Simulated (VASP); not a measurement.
**Ra2BrN: single point with PBE**

Crystal: Ra2BrN.

```
CELL_PARAMETERS angstrom
2.14089 1.23604 8.24061
-2.14089 1.23604 8.24061
0.00000 -2.47209 8.24061
ATOMIC_POSITIONS crystal
Ra 0.22850 0.22850 0.22850
Ra 0.77150 0.77150 0.77150
Br 0.00000 0.00000 0.00000
N 0.50000 0.50000 0.50000
```

| Item | Value |
| --- | --- |
| Program | VASP 6.6.1 |
| Task | single point |
| Functional | PBE |
| Potentials or basis | VASP PAW PBE potentials, release 64 (Ra_sv, Br, N) |
| Cutoff | 520 eV |
| k mesh | 10 × 10 × 10 |
| Occupations | gaussian, width 0.05 eV |
| Spin | no spin polarisation |
| Dipole correction | no |
| k mesh for the DOS | 15 × 15 × 15 |
| Occupations for the DOS | tetrahedron |
| Further INCAR settings | ALGO = Fast; EDIFF = 1e-06 |

| Quantity | Value |
| --- | --- |
| Valence electrons inside the program's atomic spheres | Ra 7.54; Br 4.89; N 3.52 |

Levels at points of the mesh, in eV from the valence-band top:
```
           k point  band 14  band 15  band 16  band 17  band 18  band 19
(0.00, 0.00, 0.00)    -1.34    -0.70    -0.70     0.65     2.69     3.19
```

Wall time 56 min on 1 thread of Intel(R) Xeon(R) 6975P-C (Granite Rapids) (shared host), peak memory 1.5 GiB.

Caveat: spin-orbit coupling is left out, which moves the levels of the heavy elements.
